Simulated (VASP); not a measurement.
# HfSiO4 (I4_1/amd) in VASP: electric field gradients with PBEsol

Aim: the electric field gradients of HfSiO4 with PBEsol.

Everything below comes from runs of VASP 6.6.1. Logs are shortened: lines on timing, memory, paths and dates and some standing lists are left out, and cuts for length are marked.

## 1. The cell of the first run

Symmetry: I4_1/amd, No. 141, tetragonal system. The conventional cell has a = 6.572 Å, b = 6.572 Å, c = 5.963 Å, α = 90.00°, β = 90.00°, γ = 90.00°. Hf (site symmetry -4m2) has 8 O at 2.11 to 2.26 Å within 2.8 Å. Si (site symmetry -4m2) has 4 O at 1.63 Å within 2.2 Å. O (site symmetry m) has 1 Si at 1.63 Å and 2 Hf at 2.11 to 2.26 Å within 2.3 Å.

## 2. Electric field gradients, PBEsol

File INCAR:

```
  PREC = Accurate
  ENCUT = 520
  EDIFF = 1E-8
  ISMEAR = -1
  SIGMA = 0.02
  LREAL = F
  LASPH = T
  NELM = 60
  ALGO = Normal
  ISIF = 2
  LWAVE = F
  LCHARG = F
  GGA = PS
  LEFG = T
  NBANDS = 50
```

File KPOINTS:

```
Automatic mesh
0
Gamma
  7 7 7
```

File POSCAR:

```
HfSiO4
1.0
   -3.2862500000      3.2862500000      2.9816000000
    3.2862500000     -3.2862500000      2.9816000000
    3.2862500000      3.2862500000     -2.9816000000
Hf Si O
2 2 8
Direct
    0.7500000000      0.2500000000      0.5000000000
    0.0000000000      0.0000000000      0.0000000000
    0.2500000000      0.7500000000      0.5000000000
    0.5000000000      0.5000000000      0.0000000000
    0.1340001784      0.3192780827      0.8147220957
    0.0692780827      0.7545559870      0.6852779043
    0.5045559870      0.3192780827      0.1852779043
    0.0692780827      0.3840001784      0.3147220957
    0.6159998216      0.9307219173      0.6852779043
    0.6807219173      0.8659998216      0.1852779043
    0.2454440130      0.9307219173      0.3147220957
    0.6807219173      0.4954440130      0.8147220957
```

Potentials or basis: VASP PAW PBE potentials, release 64 (Hf_pv, Si, O).

Run with:

```
cat potpaw_PBE.64/Hf_pv/POTCAR potpaw_PBE.64/Si/POTCAR potpaw_PBE.64/O/POTCAR > POTCAR
mpirun -np 1 vasp_std > vasp.out
```

OUTCAR:

```text
PREC = Accurate
   ENCUT = 520
   EDIFF = 1E-8
   ISMEAR = -1
   LREAL = F
   LASPH = T
   NELM = 60
   ISIF = 2
   GGA = PS

 ion  position               nearest neighbor table
   1  0.750  0.250  0.500-   5 2.11   7 2.11  10 2.11  12 2.11   8 2.26   9 2.26   6 2.26  11 2.26
                             3 2.98   3 2.98   2 3.61   2 3.61   2 3.61   2 3.61
   2  0.000  0.000  0.000-   6 2.11   8 2.11   9 2.11  11 2.11  10 2.26   5 2.26   7 2.26  12 2.26
                             4 2.98   4 2.98   1 3.61   1 3.61   1 3.61   1 3.61
   3  0.250  0.750  0.500-   6 1.63  11 1.63   9 1.63   8 1.63   1 2.98   1 2.98
   4  0.500  0.500  0.000-   7 1.63  12 1.63  10 1.63   5 1.63   2 2.98   2 2.98
   5  0.134  0.319  0.815-   4 1.63   1 2.11   2 2.26
   6  0.069  0.755  0.685-   3 1.63   2 2.11   1 2.26
   7  0.505  0.319  0.185-   4 1.63   1 2.11   2 2.26
   8  0.069  0.384  0.315-   3 1.63   2 2.11   1 2.26
   9  0.616  0.931  0.685-   3 1.63   2 2.11   1 2.26
  10  0.681  0.866  0.185-   4 1.63   1 2.11   2 2.26
  11  0.245  0.931  0.315-   3 1.63   2 2.11   1 2.26
  12  0.681  0.495  0.815-   4 1.63   1 2.11   2 2.26

  LATTYP: Found a body centered tetragonal cell.
 ALAT       =     6.5725000000
 C/A-ratio  =     0.9072955496

  Lattice vectors:

 A1 = (  -3.2862500000,   3.2862500000,   2.9816000000)
 A2 = (   3.2862500000,  -3.2862500000,   2.9816000000)
 A3 = (   3.2862500000,   3.2862500000,  -2.9816000000)

Analysis of symmetry for initial positions (statically):
=====================================================================
 Subroutine PRICEL returns:
 Original cell was already a primitive cell.

 Routine SETGRP: Setting up the symmetry group for a
 body centered tetragonal supercell.

 Subroutine GETGRP returns: Found 16 space group operations
 (whereof  8 operations were pure point group operations)
 out of a pool of 16 trial point group operations.

The static configuration has the point symmetry D_2d.
 The point group associated with its full space group is D_4h.

Analysis of symmetry for dynamics (positions and initial velocities):
=====================================================================
 Subroutine PRICEL returns:
 Original cell was already a primitive cell.

 Routine SETGRP: Setting up the symmetry group for a
 body centered tetragonal supercell.

 Subroutine GETGRP returns: Found 16 space group operations
 (whereof  8 operations were pure point group operations)
 out of a pool of 16 trial point group operations.

The dynamic configuration has the point symmetry D_2d.
 The point group associated with its full space group is D_4h.

 Subroutine INISYM returns: Found 16 space group operations
 (whereof  8 operations are pure point group operations),
 and found     1 'primitive' translations

----------------------------------------------------------------------------------------

                                     Primitive cell

  volume of cell :     128.7984

  direct lattice vectors                    reciprocal lattice vectors
    -3.286250000  3.286250000  2.981600000     0.000000000  0.152149106  0.167695197
     3.286250000 -3.286250000  2.981600000     0.152149106  0.000000000  0.167695197
     3.286250000  3.286250000 -2.981600000     0.152149106  0.152149106  0.000000000

  length of vectors
     5.521667926  5.521667926  5.521667926     0.226431070  0.226431070  0.215171329

  position of ions in fractional coordinates (direct lattice)
     0.750000000  0.250000000  0.500000000
     0.000000000  0.000000000  0.000000000
     0.250000000  0.750000000  0.500000000
     0.500000000  0.500000000  0.000000000
     0.134000178  0.319278083  0.814722096
     0.069278083  0.754555987  0.685277904
     0.504555987  0.319278083  0.185277904
     0.069278083  0.384000178  0.314722096
     0.615999822  0.930721917  0.685277904
     0.680721917  0.865999822  0.185277904
     0.245444013  0.930721917  0.314722096
     0.680721917  0.495444013  0.814722096

  ion indices of the primitive-cell ions
   primitive index   ion index
                 1           1
                 2           2
[... 107 lines left out ...]
   GGA     = PS    functional components
   LHFCALC =     F    Hartree Fock is set to
   AEXX    =    0.0000 exact exchange contribution
   IVDW    =     0    specifies the selected vdW correction
   LEPSILON=     F    determine dielectric tensor
   LRPA    =     F    only Hartree local field effects (RPA)
 non-spin polarized calculation
  energy-cutoff  :      520.00
  volume of cell :      128.80
 maximum number of plane-waves:      3487
 NGX is ok and might be reduce to    42
   NGX = 21   NGY = 21   NGZ = 21

 number of electron      76.0000001 magnetization

 Free energy of the ion-electron system (eV)
  ---------------------------------------------------
  ext. energy  EPLUGINS =         0.00000000
  ---------------------------------------------------
  free energy    TOTEN  =      -113.44346904 eV

  energy without entropy =     -113.44346904  energy(sigma->0) =     -113.44346904

 E-fermi :   3.5875     XC(G=0): -11.3618

 val. band max:        3.1891922459   @ k =   0.0000   0.0000   0.0000
 cond. band min:       8.5150295244   @ k =   0.2857   0.2857   0.1429
 fundamental gap:      5.3258372785
 Fermi energy:         3.5875329949

 k-point     1 :       0.0000    0.0000    0.0000
  band No.  band energies     occupation
      1     -26.0541      2.00000
      2     -26.0541      2.00000
      3     -25.9767      2.00000
      4     -25.9651      2.00000
      5     -25.8700      2.00000
      6     -25.8700      2.00000
[... 1261 lines left out ...]
     49      12.5161      0.00000
     50      12.7726      0.00000

 [... further k-points ...]

------------------------ aborting loop because EDIFF is reached ----------------------------------------

  FORCE on cell =-STRESS in cart. coord.  units (eV):
  Direction    XX          YY          ZZ          XY          YZ          ZX
  --------------------------------------------------------------------------------------
  -------------------------------------------------------------------------------------
  Total       -0.5907234     -0.5907234     -0.0838935      0.0000000      0.0000000      0.0000000
  in kB       -7.3482543     -7.3482543     -1.0435868      0.0000000      0.0000000      0.0000000
  external PRESSURE =      -5.2466984 kB  Pullay stress =       0.0000000 kB

 VOLUME and BASIS-vectors are now :
 -----------------------------------------------------------------------------
  energy-cutoff  :      520.00
  volume of cell :      128.80
      direct lattice vectors                 reciprocal lattice vectors
    -3.286250000  3.286250000  2.981600000     0.000000000  0.152149106  0.167695197
     3.286250000 -3.286250000  2.981600000     0.152149106  0.000000000  0.167695197
     3.286250000  3.286250000 -2.981600000     0.152149106  0.152149106  0.000000000

 POSITION                                       TOTAL-FORCE (eV/Angst)
 -----------------------------------------------------------------------------------
     -0.00000      3.28625      1.49080        -0.000000     -0.000000     -0.000000
      0.00000      0.00000      0.00000        -0.000000     -0.000000      0.000000
      3.28625     -0.00000      1.49080        -0.000000     -0.000000     -0.000000
      0.00000      0.00000      2.98160        -0.000000     -0.000000      0.000000
      3.28625      2.06851     -1.07768        -0.000000     -0.210626     -0.285122
      4.50399      0.00000      0.41312         0.210626     -0.000000     -0.285122
     -0.00000      1.21774      1.90392        -0.000000      0.210626     -0.285122
      2.06851      0.00000      0.41312        -0.210626     -0.000000     -0.285122
      3.28625      1.21774      2.56848         0.000000      0.210626      0.285122
      1.21774      0.00000      4.05928         0.210626     -0.000000      0.285122
      3.28625     -1.21774      2.56848        -0.000000     -0.210626      0.285122
      2.06851      3.28625      1.07768        -0.210626      0.000000      0.285122
 -----------------------------------------------------------------------------------
    total drift:                               -0.000000     -0.000000      0.000000

  FREE ENERGIE OF THE ION-ELECTRON SYSTEM (eV)
  ---------------------------------------------------
  free  energy   TOTEN  =      -113.4434690372 eV

  energy  without entropy=     -113.4434690371  energy(sigma->0) =     -113.44346904

 Electric field gradients (V/A^2)
---------------------------------------------------------------------
 ion       V_xx      V_yy      V_zz      V_xy      V_xz      V_yz
---------------------------------------------------------------------
   1     -63.106   -63.106   126.211     0.000     0.000     0.000
   2     -63.106   -63.106   126.211     0.000     0.000     0.000
   3      11.280    11.280   -22.560    -0.000    -0.000    -0.000
   4      11.280    11.280   -22.560    -0.000    -0.000    -0.000
   5     -41.036    20.937    20.099    -0.001    -0.001    22.641
   6      20.937   -41.036    20.098    -0.001   -22.643    -0.001
   7     -41.036    20.937    20.098    -0.001    -0.001   -22.643
   8      20.937   -41.036    20.099    -0.001    22.641    -0.001
   9     -41.036    20.937    20.099    -0.001    -0.001    22.641
  10      20.937   -41.036    20.099    -0.001    22.641    -0.001
  11     -41.036    20.937    20.098    -0.001    -0.001   -22.643
  12      20.937   -41.036    20.098    -0.001   -22.643    -0.001
---------------------------------------------------------------------

 Electric field gradients after diagonalization (V/A^2)
 (convention: |V_zz| > |V_xx| > |V_yy|)
----------------------------------------------------------------------
 ion       V_xx      V_yy      V_zz     asymmetry (V_yy - V_xx)/ V_zz
----------------------------------------------------------------------
   1     -63.106   -63.105   126.211       0.000
   2     -63.106   -63.105   126.211       0.000
   3      11.280    11.280   -22.560       0.000
   4      11.280    11.280   -22.560       0.000
   5     -41.036    -2.127    43.162       0.901
   6     -41.036    -2.129    43.165       0.901
   7     -41.036    -2.129    43.165       0.901
   8     -41.036    -2.127    43.162       0.901
   9     -41.036    -2.127    43.162       0.901
  10     -41.036    -2.127    43.162       0.901
  11     -41.036    -2.129    43.165       0.901
  12     -41.036    -2.129    43.165       0.901
----------------------------------------------------------------------

           NMR quadrupolar parameters

 Cq : quadrupolar parameter    Cq=e*Q*V_zz/h
 eta: asymmetry parameters     (V_yy - V_xx)/ V_zz
 Q  : nuclear electric quadrupole moment in mb (millibarn)
----------------------------------------------------------------------
 ion       Cq(MHz)       eta       Q (mb)
----------------------------------------------------------------------
   1       0.305       0.000       1.000
   2       0.305       0.000       1.000
   3      -0.055       0.000       1.000
   4      -0.055       0.000       1.000
   5       0.104       0.901       1.000
   6       0.104       0.901       1.000
   7       0.104       0.901       1.000
   8       0.104       0.901       1.000
   9       0.104       0.901       1.000
  10       0.104       0.901       1.000
  11       0.104       0.901       1.000
  12       0.104       0.901       1.000
----------------------------------------------------------------------
```

Run time: 7 min. Hardware: 1 thread of Intel Xeon Platinum 8375C at 2.90GHz (Ice Lake), shared host; peak memory 0.38 GiB.

What came out:

| Quantity | Value |
| --- | --- |
| Free energy | -113.4435 eV |
| Pressure | -0.5 GPa |
| Largest force | 0.354 eV/Å |
| Band gap on the k mesh | 5.33 eV (least direct gap 5.71 eV) |
| Largest electric field gradient by atom | Hf +126.2; Si -22.6; O +43.2 V/Å² |

Forces in eV/Å, atoms in the order of the input:
```
Hf   0.000  0.000  0.000
Hf   0.000  0.000  0.000
Si   0.000  0.000  0.000
Si   0.000  0.000  0.000
O    0.000 -0.211 -0.285
O    0.211  0.000 -0.285
O    0.000  0.211 -0.285
O   -0.211  0.000 -0.285
O    0.000  0.211  0.285
O    0.211  0.000  0.285
O    0.000 -0.211  0.285
O   -0.211  0.000  0.285
```

Stress tensor (GPa, compression positive):
```
-0.73  0.00  0.00
 0.00 -0.73  0.00
 0.00  0.00 -0.10
```

Electric field gradients, principal values (V/Å²):
```
atom    least   middle  greatest (by size)
1 Hf  -63.105  -63.106             126.211
2 Hf  -63.105  -63.106             126.211
3 Si   11.280   11.280             -22.560
4 Si   11.280   11.280             -22.560
 5 O   -2.127  -41.036              43.162
 6 O   -2.129  -41.036              43.165
 7 O   -2.129  -41.036              43.165
 8 O   -2.127  -41.036              43.162
 9 O   -2.127  -41.036              43.162
10 O   -2.127  -41.036              43.162
11 O   -2.129  -41.036              43.165
12 O   -2.129  -41.036              43.165
```

Caveat: without QUAD_EFG the Cq values of the log hold for a quadrupole moment of 1 mb, not for the nuclei; the PAW data sets were made with another functional, which shifts forces and pressure a little; spin-orbit coupling is left out, which moves the levels of the heavy elements. A k mesh can miss the band edges.
